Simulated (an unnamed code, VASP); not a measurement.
Two plane-wave programs on TeW

File POSCAR:

```
TeW
1.0
    0.0000000000      2.7969209300      2.7969209300
    2.7969209300      0.0000000000      2.7969209300
    2.7969209300      2.7969209300      0.0000000000
W Te
1 1
Direct
    0.5000000000      0.5000000000      0.5000000000
    0.0000000000      0.0000000000      0.0000000000
```

The input INCAR.step1:

```
SYSTEM = TeW
PREC = Accurate
ENCUT = 550
ISMEAR = -1
SIGMA = 0.1
LREAL = .FALSE.
LASPH = .TRUE.
NELM = 120
NBANDS = 17
GGA = PE
ALGO = Normal
EDIFF = 1E-5
LWAVE = .TRUE.
LCHARG = .FALSE.
GGA_COMPAT = .FALSE.
```

File INCAR.step2:

```
SYSTEM = TeW
PREC = Accurate
ENCUT = 550
EDIFF = 1E-6
ISMEAR = -1
SIGMA = 0.1
LREAL = .FALSE.
LASPH = .TRUE.
NELM = 120
ALGO = Normal
ISIF = 2
LWAVE = .FALSE.
LCHARG = .FALSE.
METAGGA = R2SCAN
LMIXTAU = .TRUE.
NBANDS = 17
ISTART = 1
GGA_COMPAT = .FALSE.
```

The input KPOINTS:

```
Automatic mesh
0
G
  10 10 10
  0 0 0
```

Input for the unnamed code:

```yaml
crystal:
  lattice:
    - [0.0, 2.79692093, 2.79692093]
    - [2.79692093, 0.0, 2.79692093]
    - [2.79692093, 2.79692093, 0.0]
  atoms:
    - { symbol: W, position: [0.5, 0.5, 0.5] }
    - { symbol: Te, position: [0.0, 0.0, 0.0] }
  symmetry: { tolerance: 0.0003 }
kpoints:
  mp_grid: { grid: [10, 10, 10], shift: [0, 0, 0] }
  band_path:
    path:
      - [0.0, 0.0, 0.0]
      - [0.5, 0.0, 0.5]
      - [0.625, 0.25, 0.625]
      - [0.375, 0.375, 0.75]
      - [0.0, 0.0, 0.0]
      - [0.5, 0.5, 0.5]
      - [0.5, 0.25, 0.75]
      - [0.5, 0.0, 0.5]
    npoints: 8
magnetization:
  spin_polarized: false
scf:
  occupations: { method: fermi_dirac }
  lower_state_search: "off"
  max_iter: 200
hamiltonian:
  pseudopotentials: { kind: paw }
  xc: r2scan
basis:
  ecutwfc: 500
  fft_grid_basis: typed
output:
  forces: true
  stress: true
  eigenvalues: true
  bader: true
  populations: true
  elf: true
  write_potential: true
  volumetric_format: npy
  dos:
    e_range: [-12, 8]
    de: 0.05
    projected: { site_lists: { Te: [Te], W: [W] } }
checkpoint:
  read: saved_state
```

Alike in both runs: task single point; functional r2SCAN; k mesh 10 × 10 × 10; no spin polarisation.

```csv
,VASP,unnamed code
version,VASP 6.6.1,unnamed code
potentials or method,"VASP PAW PBE potentials, release 64 (W_sv, Te), cutoff 550 eV",PAW plane waves
occupations,"fermi-dirac, width 0.1 eV",fermi-dirac
valence electrons in the cell,20,30
```

|  | VASP | unnamed code | unnamed code less VASP |
| --- | --- | --- | --- |
| pressure (GPa) | -1.6 | -1.8 | -0.17 |

VASP's potentials were made for PBE, not for r2SCAN. VASP's potentials hold 20 valence electrons a cell and the unnamed code's 30, so a difference there can come from the potentials and not from the codes.

Neither program's run includes spin-orbit coupling.
